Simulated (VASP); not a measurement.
A run of VASP 6.6.1 is set up as follows.

The input INCAR:

```
  PREC = Accurate
  ENCUT = 520
  EDIFF = 1E-6
  ISMEAR = 0
  SIGMA = 0.1
  LREAL = F
  LASPH = T
  NELM = 100
  ALGO = Normal
  ISIF = 2
  LWAVE = F
  LCHARG = T
  GGA = PE
  LELF = T
  LVHAR = T
  NBANDS = 28
```

KPOINTS

```
regular mesh
0
Gamma
  6 6 4
```

POSCAR

```
SnSe
1.0
    4.4561829900      0.0000000000      0.0000000000
   -2.2280915000      3.8591676800      0.0000000000
    0.0000000000      0.0000000000      7.2694437500
Sn Se
2 2
Direct
    0.6666666700      0.3333333300      0.4999533600
    0.3333333300      0.6666666700      0.9999533600
    0.6666666700      0.3333333300      0.8759066500
    0.3333333300      0.6666666700      0.3759066500
```

Potentials or basis: VASP PAW PBE potentials, release 64 (Sn_d, Se).

Command:

```console
$ cat potpaw_PBE.64/Sn_d/POTCAR potpaw_PBE.64/Se/POTCAR > POTCAR
$ mpirun -np 1 vasp_std > vasp.out
```

**Question.** What does it give for the largest force?

**Answer.** 0.088 eV/Å.

**Question.** Predict the band gap on the k mesh.

**Answer.** 0.57 eV (least direct gap 0.58 eV).

**Question.** Estimate the pressure.

**Answer.** 9.7 GPa.

Forces in eV/Å, atoms in the order of the input:
```
Sn   0.000  0.000  0.088
Sn   0.000  0.000  0.088
Se   0.000  0.000 -0.088
Se   0.000  0.000 -0.088
```

Caveat: the cell stands under pressure; semilocal functionals underestimate gaps, and a narrow one can read as zero; spin-orbit coupling is left out, which moves the levels of the heavy elements. A k mesh can miss the band edges.

Timing: the PBE single point behind this (4 atoms in its input) took 74 s of wall time on one MPI rank of virtual AMD Turin. The host was shared, so the time is rough.
